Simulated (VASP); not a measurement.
# NbTeS in VASP: a series of runs

Runs on NbTeS. Level: PBE+D3(BJ). Tasks: single point.

All numbers are computed with VASP 6.6.1; they aren't measurements. Logs are shortened: lines on timing, memory, paths and dates and some standing lists are left out, and cuts for length are marked.

### 1 The cell of the first run

The cell holds a slab with vacuum, 3 atoms: a = 3.580 Å, b = 3.580 Å, c = 32.000 Å, α = 90.00°, β = 90.00°, γ = 120.00°.

### 2 Single point, PBE+D3(BJ)

Input file INCAR:

```
SYSTEM = NbTeS
  ALGO = Normal
  DIPOL = 0.5 0.5 0.500
  EDIFF = 1E-6
  ENCUT = 400
  GGA = PE
  GGA_COMPAT = .FALSE.
  IDIPOL = 3
  ISIF = 2
  ISMEAR = 0
  IVDW = 12
  LASPH = .TRUE.
  LCHARG = .FALSE.
  LDIPOL = .TRUE.
  LREAL = .FALSE.
  LWAVE = .FALSE.
  NBANDS = 20
  NELM = 120
  NELMDL = -8
  PREC = Accurate
  SIGMA = 0.1
```

Input file KPOINTS:

```
k-points
0
G
  15 15 1
  0 0 0
```

Input file POSCAR:

```
NbTeS
1.0
    3.5800000000      0.0000000000      0.0000000000
   -1.7900000000      3.1003709456      0.0000000000
    0.0000000000      0.0000000000     32.0000000000
Nb S Te
1 1 1
Direct
    0.0000000000      0.0000000000      0.5052556916
    0.3333333333      0.6666666667      0.5472900687
    0.6666666667      0.3333333333      0.4470088187
```

Potentials or basis: VASP PAW PBE potentials, release 64 (Nb_sv, S, Te).

The run is started by

```bash
> cat potpaw_PBE.64/Nb_sv/POTCAR potpaw_PBE.64/S/POTCAR potpaw_PBE.64/Te/POTCAR > POTCAR
> mpirun -np 1 vasp_std > vasp.out
```

OUTCAR:

```text
SYSTEM = NbTeS
   EDIFF = 1E-6
   ENCUT = 400
   GGA = PE
   ISIF = 2
   ISMEAR = 0
   IVDW = 12
   LASPH = .TRUE.
   LREAL = .FALSE.
   NELM = 120
   NELMDL = -8
   PREC = Accurate
 IVDW          = 12

 ion  position               nearest neighbor table
   1  0.000  0.000  0.505-   2 2.47   2 2.47   2 2.47   3 2.78   3 2.78   3 2.78
   2  0.333  0.667  0.547-   1 2.47   1 2.47   1 2.47
   3  0.667  0.333  0.447-   1 2.78   1 2.78   1 2.78

  LATTYP: Found a hexagonal cell.
 ALAT       =     3.5800000000
 C/A-ratio  =     8.9385474860

  Lattice vectors:

 A1 = (   3.5800000000,   0.0000000000,   0.0000000000)
 A2 = (  -1.7900000000,   3.1003709456,   0.0000000000)
 A3 = (   0.0000000000,   0.0000000000,  32.0000000000)

Analysis of symmetry for initial positions (statically):
=====================================================================
 Subroutine PRICEL returns:
 Original cell was already a primitive cell.

 Routine SETGRP: Setting up the symmetry group for a
 hexagonal supercell.

 Subroutine GETGRP returns: Found  6 space group operations
 (whereof  6 operations were pure point group operations)
 out of a pool of 24 trial point group operations.

The static configuration has the point symmetry C_3v.

Analysis of symmetry for dynamics (positions and initial velocities):
=====================================================================
 Subroutine PRICEL returns:
 Original cell was already a primitive cell.

 Routine SETGRP: Setting up the symmetry group for a
 hexagonal supercell.

 Subroutine GETGRP returns: Found  6 space group operations
 (whereof  6 operations were pure point group operations)
 out of a pool of 24 trial point group operations.

The dynamic configuration has the point symmetry C_3v.

 Subroutine INISYM returns: Found  6 space group operations
 (whereof  6 operations are pure point group operations),
 and found     1 'primitive' translations

----------------------------------------------------------------------------------------

                                     Primitive cell

  volume of cell :     355.1785

  direct lattice vectors                    reciprocal lattice vectors
     3.580000000  0.000000000  0.000000000     0.279329609  0.161271025  0.000000000
    -1.790000000  3.100370946  0.000000000     0.000000000  0.322542050  0.000000000
     0.000000000  0.000000000 32.000000000     0.000000000  0.000000000  0.031250000

[... 89 lines left out ...]
   IBRION =     -1    ionic relax: 0-MD 1-quasi-New 2-CG
   NFREE  =      0    steps in history (QN), initial steepest desc. (CG)
   ISIF   =      2    stress and relaxation
   ISYM   =      2    0-nonsym 1-usesym 2-fastsym
   POTIM  = 0.5000    time-step for ionic-motion
   TEBEG  =    0.0;   TEEND  =   0.0 temperature during run
   PSTRESS=    0.0 pullay stress
   NELECT =      25.0000    total number of electrons
   NUPDOWN=      -1.0000    fix difference up-down
   EMIN   =  10.00;   EMAX   =-10.00  energy-range for DOS
   EFERMI =   0.00;   METHOD = LEGACY
   ISMEAR =     0;   SIGMA  =   0.10  broadening in eV -4-tet -1-fermi 0-gaus
   EFERMI_NEDOS =   21; number of points for ismear=-14 and -15
   IALGO  =     38    algorithm
   IMIX   =      4    mixing-type and parameters
     AMIX     =   0.40;   BMIX     =  1.00
     AMIX_MAG =   1.60;   BMIX_MAG =  1.00
  volume/ion in A,a.u.               =     118.39       798.95
  Fermi-wavevector in a.u.,A,eV,Ry     =   0.675937  1.277335  6.216369  0.456890
  Thomas-Fermi vector in A             =   1.753101
   LORBIT       =      0    0 simple, 1 ext, 2 COOP (PROOUT), +10 PAW based schemes
   GGA     = PE    functional components
   LHFCALC =     F    Hartree Fock is set to
   AEXX    =    0.0000 exact exchange contribution
   IVDW    =    12    specifies the selected vdW correction
   LEPSILON=     F    determine dielectric tensor
   LRPA    =     F    only Hartree local field effects (RPA)
 non-spin polarized calculation
 Gauss-broadening in eV      SIGMA  =   0.10
  energy-cutoff  :      400.00
  volume of cell :      355.18
 maximum number of plane-waves:      6488
 NGX is ok and might be reduce to    24
   NGX = 11   NGY = 11   NGZ =105

 number of electron      25.0000000 magnetization

 dipolmoment           0.000000      0.000000      0.046376 electrons x Angstroem

 Free energy of the ion-electron system (eV)
  ---------------------------------------------------
  ext. energy  EPLUGINS =         0.00000000
  ---------------------------------------------------
  free energy    TOTEN  =       -19.53112602 eV

  energy without entropy =      -19.51407631  energy(sigma->0) =      -19.52260116

 E-fermi :  -2.3777     XC(G=0):  -2.3640

 val. band max:       -2.3857570772   @ k =   0.4000   0.1333   0.0000
 cond. band min:      -2.3616589643   @ k =   0.2000   0.1333   0.0000
 fundamental gap:      0.0240981128
 Fermi energy:        -2.3776553484

 k-point     1 :       0.0000    0.0000    0.0000
  band No.  band energies     occupation
      1     -58.0300      2.00000
      2     -34.0759      2.00000
      3     -34.0629      2.00000
      4     -34.0629      2.00000
      5     -15.9997      2.00000
      6     -14.5826      2.00000
[... 541 lines left out ...]
     19       4.2137      0.00000
     20       4.7283      0.00000

 [... further k-points ...]

------------------------ aborting loop because EDIFF is reached ----------------------------------------

 vacuum level on the upper side and lower side of the slab       (xc-potential included)         0.364        -0.378

 Edisp (eV)   -1.00767

 E8    (eV) :    -0.4757

  FORCE on cell =-STRESS in cart. coord.  units (eV):
  Direction    XX          YY          ZZ          XY          YZ          ZX
  --------------------------------------------------------------------------------------
  -------------------------------------------------------------------------------------
  Total      -0.89664    -0.89664     1.81953    -0.00000     0.00000    -0.00000
  in kB      -4.04464    -4.04464     8.20772    -0.00000     0.00000    -0.00000
  external pressure =        0.04 kB  Pullay stress =        0.00 kB

 VOLUME and BASIS-vectors are now :
 -----------------------------------------------------------------------------
  energy-cutoff  :      400.00
  volume of cell :      355.18
      direct lattice vectors                 reciprocal lattice vectors
     3.580000000  0.000000000  0.000000000     0.279329609  0.161271025  0.000000000
    -1.790000000  3.100370946  0.000000000     0.000000000  0.322542050  0.000000000
     0.000000000  0.000000000 32.000000000     0.000000000  0.000000000  0.031250000

 POSITION                                       TOTAL-FORCE (eV/Angst)
 -----------------------------------------------------------------------------------
      0.00000      0.00000     16.16818         0.000000      0.000000      0.374493
     -0.00000      2.06691     17.51328         0.000000     -0.000000      0.379078
      1.79000      1.03346     14.30428        -0.000000      0.000000     -0.753571
 -----------------------------------------------------------------------------------
    total drift:                               -0.000000     -0.000000      0.000396

  FREE ENERGIE OF THE ION-ELECTRON SYSTEM (eV)
  ---------------------------------------------------
  free  energy   TOTEN  =       -20.5388007471 eV

  energy  without entropy=      -20.5217510388  energy(sigma->0) =      -20.53027589

 vacuum level on the upper side and lower side of the slab         2.788         2.032
```

stdout:

```text
POSCAR found type information on POSCAR NbS Te
 POSCAR found :  3 types and       3 ions
 scaLAPACK will be used
 LDA part: xc-table for (Slater+PW92), standard interpolation
 POSCAR, INCAR and KPOINTS ok, starting setup
 FFT: planning ... GRIDC
 FFT: planning ... GRID_SOFT
 FFT: planning ... GRID
 WAVECAR not read
 entering main loop
```

Wall time 6.2 min (1 thread of Intel Xeon (Emerald Rapids), shared host); peak memory 0.41 GiB.

Results:

```yaml
Free_energy: -20.5388 eV
Largest_force: 0.754 eV/Å
Band_gap_on_the_k_mesh: zero (an odd number of electrons rules out a gap without spin polarisation)
Dispersion_energy_per_atom: -0.336 eV
```

Forces on the atoms (eV/Å):
```
Nb   0.000  0.000  0.374
S    0.000  0.000  0.379
Te   0.000  0.000 -0.754
```

Levels at points of the mesh, in eV from the Fermi level:
```tsv
k point	band 10	band 11	band 12	band 13	band 14	band 15
(0.00, 0.00, 0.00)	-2.41	-0.19	-0.19	0.44	0.44	0.57
```

Caveat: spin-orbit coupling is left out, which moves the levels of the heavy elements; an odd number of electrons without spin polarisation forces a metal; a magnetic or distorted state may lie lower.

### 3 Single point, PBE+D3(BJ)

This run uses another cell than the first one.

Input file INCAR:

```
PREC     = Accurate       # precision mode
ENCUT    = 400            # plane-wave cutoff, eV
EDIFF    = 1E-6           # SCF threshold, eV
ISMEAR   = 0              # smearing method
SIGMA    = 0.1            # smearing width, eV
LREAL    = F              # projectors in reciprocal space
LASPH    = T              # aspherical terms in the spheres
NELM     = 120            # most SCF steps
ALGO     = Normal         # electronic algorithm
ISIF     = 2              # what is computed and relaxed
LWAVE    = F              # write WAVECAR
LCHARG   = F              # write CHGCAR
LDIPOL   = T            
IDIPOL   = 3            
DIPOL    = 0.5 0.5 0.500
GGA      = PE             # functional
IVDW     = 12             # dispersion correction
NBANDS   = 20             # bands
GGA_COMPAT= F            
NELMDL   = -8
```

Input file KPOINTS:

```
Automatic mesh
0
Gamma
  15 15 1
```

Input file POSCAR:

```
NbTeS
1.0
    3.3940000000      0.0000000000      0.0000000000
   -1.6970000000      2.9392902205      0.0000000000
    0.0000000000      0.0000000000     32.0000000000
Nb S Te
1 1 1
Direct
    0.0000000000      0.0000000000      0.5057002848
    0.3333333333      0.6666666667      0.5500400687
    0.6666666667      0.3333333333      0.4442588187
```

Potentials or basis: VASP PAW PBE potentials, release 64 (Nb_sv, S, Te).

The run is started by

```bash
> cat potpaw_PBE.64/Nb_sv/POTCAR potpaw_PBE.64/S/POTCAR potpaw_PBE.64/Te/POTCAR > POTCAR
> mpirun -np 1 vasp_std > vasp.out
```

Wall time 2.4 min (1 thread of Intel Xeon 8481C, shared host); peak memory 0.42 GiB.

Results (log left out):

```
Free energy                : -20.5451 eV
Largest force              : 0.616 eV/Å
Band gap on the k mesh     : zero (an odd number of electrons rules out a gap without spin polarisation)
Dispersion energy per atom : -0.368 eV
```

Forces on the atoms (eV/Å):
```
Nb   0.000  0.000 -0.125
S    0.000  0.000  0.616
Te   0.000  0.000 -0.491
```

Levels at points of the mesh, in eV from the Fermi level:
```tsv
k point	band 10	band 11	band 12	band 13	band 14	band 15	band 16	band 17
(0.00, 0.00, 0.00)	-2.96	0.10	0.10	0.28	1.17	1.17	3.59	4.26
```

Caveat: spin-orbit coupling is left out, which moves the levels of the heavy elements; an odd number of electrons without spin polarisation forces a metal; a magnetic or distorted state may lie lower.

### 4 Single point, PBE+D3(BJ)

This run uses another cell than the first one.

Input file INCAR:

```
  PREC = Accurate
  ENCUT = 400
  EDIFF = 1E-6
  ISMEAR = 0
  SIGMA = 0.1
  LREAL = F
  LASPH = T
  NELM = 120
  ALGO = Normal
  ISIF = 2
  LWAVE = F
  LCHARG = F
  LDIPOL = T
  IDIPOL = 3
  DIPOL = 0.5 0.5 0.500
  GGA = PE
  IVDW = 12
  NBANDS = 20
  GGA_COMPAT = F
  NELMDL = -8
```

Input file KPOINTS:

```
regular mesh
0
Gamma
  15 15 1
```

Input file POSCAR:

```
NbTeS
1.0
    3.3940000000      0.0000000000      0.0000000000
   -1.6970000000      2.9392902205      0.0000000000
    0.0000000000      0.0000000000     32.0000000000
Nb S Te
1 1 1
Direct
    0.0000000000      0.0000000000      0.5061448780
    0.3333333333      0.6666666667      0.5527900687
    0.6666666667      0.3333333333      0.4415088187
```

Potentials or basis: VASP PAW PBE potentials, release 64 (Nb_sv, S, Te).

The run is started by

```bash
> cat potpaw_PBE.64/Nb_sv/POTCAR potpaw_PBE.64/S/POTCAR potpaw_PBE.64/Te/POTCAR > POTCAR
> mpirun -np 1 vasp_std > vasp.out
```

OUTCAR:

```text
PREC = Accurate
   ENCUT = 400
   EDIFF = 1E-6
   ISMEAR = 0
   LREAL = F
   LASPH = T
   NELM = 120
   ISIF = 2
   GGA = PE
   IVDW = 12
   NELMDL = -8
 IVDW          = 12

 ion  position               nearest neighbor table
   1  0.000  0.000  0.506-   2 2.46   2 2.46   2 2.46   3 2.85   3 2.85   3 2.85
   2  0.333  0.667  0.553-   1 2.46   1 2.46   1 2.46
   3  0.667  0.333  0.442-   1 2.85   1 2.85   1 2.85

  LATTYP: Found a hexagonal cell.
 ALAT       =     3.3940000000
 C/A-ratio  =     9.4284030642

  Lattice vectors:

 A1 = (   3.3940000000,   0.0000000000,   0.0000000000)
 A2 = (  -1.6970000000,   2.9392902205,   0.0000000000)
 A3 = (   0.0000000000,   0.0000000000,  32.0000000000)

Analysis of symmetry for initial positions (statically):
=====================================================================
 Subroutine PRICEL returns:
 Original cell was already a primitive cell.

 Routine SETGRP: Setting up the symmetry group for a
 hexagonal supercell.

 Subroutine GETGRP returns: Found  6 space group operations
 (whereof  6 operations were pure point group operations)
 out of a pool of 24 trial point group operations.
[... 171 lines left out ...]
 cond. band min:      -2.0339958253   @ k =   0.1333   0.0000   0.0000
 fundamental gap:      0.0946081892
 Fermi energy:        -2.1081088952

 k-point     1 :       0.0000    0.0000    0.0000
  band No.  band energies     occupation
      1     -57.4975      2.00000
      2     -33.5899      2.00000
      3     -33.4535      2.00000
      4     -33.4535      2.00000
      5     -15.7309      2.00000
      6     -14.7944      2.00000
[... 541 lines left out ...]
     19       4.5583      0.00000
     20       5.2413      0.00000

 [... further k-points ...]

------------------------ aborting loop because EDIFF is reached ----------------------------------------

 vacuum level on the upper side and lower side of the slab       (xc-potential included)         0.498        -0.511

 Edisp (eV)   -1.08124

 E8    (eV) :    -0.5084

  FORCE on cell =-STRESS in cart. coord.  units (eV):
  Direction    XX          YY          ZZ          XY          YZ          ZX
  --------------------------------------------------------------------------------------
  -------------------------------------------------------------------------------------
  Total       0.74535     0.74535    -1.77428     0.00000     0.00000     0.00000
  in kB       3.74083     3.74083    -8.90487     0.00000     0.00000     0.00000
  external pressure =       -0.47 kB  Pullay stress =        0.00 kB

 VOLUME and BASIS-vectors are now :
 -----------------------------------------------------------------------------
  energy-cutoff  :      400.00
  volume of cell :      319.23
      direct lattice vectors                 reciprocal lattice vectors
     3.394000000  0.000000000  0.000000000     0.294637596  0.170109095  0.000000000
    -1.697000000  2.939290221  0.000000000     0.000000000  0.340218190  0.000000000
     0.000000000  0.000000000 32.000000000     0.000000000  0.000000000  0.031250000

 POSITION                                       TOTAL-FORCE (eV/Angst)
 -----------------------------------------------------------------------------------
      0.00000      0.00000     16.19664        -0.000000      0.000000     -0.248429
     -0.00000      1.95953     17.68928        -0.000000     -0.000000     -0.327946
      1.69700      0.97976     14.12828         0.000000      0.000000      0.576375
 -----------------------------------------------------------------------------------
    total drift:                               -0.000000     -0.000000     -0.000274

  FREE ENERGIE OF THE ION-ELECTRON SYSTEM (eV)
  ---------------------------------------------------
  free  energy   TOTEN  =       -20.5475216170 eV

  energy  without entropy=      -20.5296235780  energy(sigma->0) =      -20.53857260

 vacuum level on the upper side and lower side of the slab         3.167         2.137
```

OSZICAR:

```text
N       E                     dE             d eps       ncg     rms          rms(c)
DAV:   1     0.129842963678E+03    0.12984E+03   -0.10092E+04  1504   0.741E+02
DAV:   2    -0.381004593753E+01   -0.13365E+03   -0.13031E+03  1544   0.200E+02
DAV:   3    -0.203248216937E+02   -0.16515E+02   -0.16383E+02  2104   0.594E+01
[... 18 lines left out ...]
DAV:  22    -0.194662331891E+02   -0.92017E-05   -0.49328E-07  1224   0.505E-03    0.780E-03
DAV:  23    -0.194662613566E+02   -0.28168E-04   -0.42222E-07  1208   0.278E-03    0.277E-03
DAV:  24    -0.194662769217E+02   -0.15565E-04   -0.58900E-07  1204   0.238E-03    0.271E-03
DAV:  25    -0.194662838630E+02   -0.69413E-05   -0.17288E-07  1136   0.192E-03    0.915E-04
DAV:  26    -0.194662857093E+02   -0.18463E-05   -0.52108E-08   948   0.113E-03    0.112E-03
DAV:  27    -0.194662862847E+02   -0.57539E-06   -0.90426E-09  1016   0.725E-04
   1 F= -.20547522E+02 E0= -.20538573E+02  d E =-.178980E-01
```

stdout:

```text
POSCAR found type information on POSCAR NbS Te
 POSCAR found :  3 types and       3 ions
 scaLAPACK will be used
 LDA part: xc-table for (Slater+PW92), standard interpolation
 POSCAR, INCAR and KPOINTS ok, starting setup
 FFT: planning ... GRIDC
 FFT: planning ... GRID_SOFT
 FFT: planning ... GRID
 WAVECAR not read
 entering main loop
```

Run time: 4.4 min. Hardware: 1 thread of Intel Xeon 8481C, shared host; peak memory 0.42 GiB.

What came out:

| Item | Value |
| --- | --- |
| Free energy | -20.5475 eV |
| Largest force | 0.576 eV/Å |
| Band gap on the k mesh | zero (an odd number of electrons rules out a gap without spin polarisation) |
| Dispersion energy per atom | -0.360 eV |

Forces on the atoms (eV/Å):
```
Nb   0.000  0.000 -0.248
S    0.000  0.000 -0.328
Te   0.000  0.000  0.576
```

Caveat: spin-orbit coupling is left out, which moves the levels of the heavy elements; an odd number of electrons without spin polarisation forces a metal; a magnetic or distorted state may lie lower.

### 5 Single point, PBE+D3(BJ)

This run uses another cell than the first one.

Input file INCAR:

```
PREC     = Accurate       # precision mode
ENCUT    = 400            # plane-wave cutoff, eV
EDIFF    = 1E-6           # SCF threshold, eV
ISMEAR   = 0              # smearing method
SIGMA    = 0.1            # smearing width, eV
LREAL    = F              # projectors in reciprocal space
LASPH    = T              # aspherical terms in the spheres
NELM     = 120            # most SCF steps
ALGO     = Normal         # electronic algorithm
ISIF     = 2              # what is computed and relaxed
LWAVE    = F              # write WAVECAR
LCHARG   = T              # write CHGCAR
LDIPOL   = T            
IDIPOL   = 3            
DIPOL    = 0.5 0.5 0.500
GGA      = PE             # functional
IVDW     = 12             # dispersion correction
LELF     = T              # ELF
LVHAR    = T            
LVACPOTAV= T            
NBANDS   = 20             # bands
GGA_COMPAT= F            
NELMDL   = -8
```

KPOINTS is that of step 4.

Input file POSCAR:

```
NbTeS
1.0
    3.4400000000      0.0000000000      0.0000000000
   -1.7200000000      2.9791273890      0.0000000000
    0.0000000000      0.0000000000     32.0000000000
Nb S Te
1 1 1
Direct
    0.0000000000      0.0000000000      0.5058493246
    0.3333333333      0.6666666667      0.5509619437
    0.6666666667      0.3333333333      0.4433369437
```

The run is started by

```bash
> cat potpaw_PBE.64/Nb_sv/POTCAR potpaw_PBE.64/S/POTCAR potpaw_PBE.64/Te/POTCAR > POTCAR
> mpirun -np 1 vasp_std > vasp.out
```

Wall time 2.9 min (1 thread of Intel Xeon 8481C, shared host); peak memory 0.42 GiB.

The run converged. Its results:

| Item | Value |
| --- | --- |
| Free energy | -20.6022 eV |
| Largest force | 0.147 eV/Å |
| Band gap on the k mesh | zero (an odd number of electrons rules out a gap without spin polarisation) |
| Dispersion energy per atom | -0.355 eV |

Forces on the atoms (eV/Å):
```
Nb   0.000  0.000 -0.112
S    0.000  0.000 -0.036
Te   0.000  0.000  0.147
```

Levels at points of the mesh, in eV from the Fermi level:
| k point | band 9 | band 10 | band 11 | band 12 | band 13 | band 14 | band 15 | band 16 | band 17 | band 18 |
| --- | --- | --- | --- | --- | --- | --- | --- | --- | --- | --- |
| (0.00, 0.00, 0.00) | -3.14 | -2.87 | 0.11 | 0.11 | 0.27 | 1.07 | 1.07 | 3.59 | 3.99 | 3.99 |

Caveat: spin-orbit coupling is left out, which moves the levels of the heavy elements; an odd number of electrons without spin polarisation forces a metal; a magnetic or distorted state may lie lower.

(Continued in part 2 of 2.)

The gap in the log of VASP goes by the Fermi energy; the results here count the filled bands.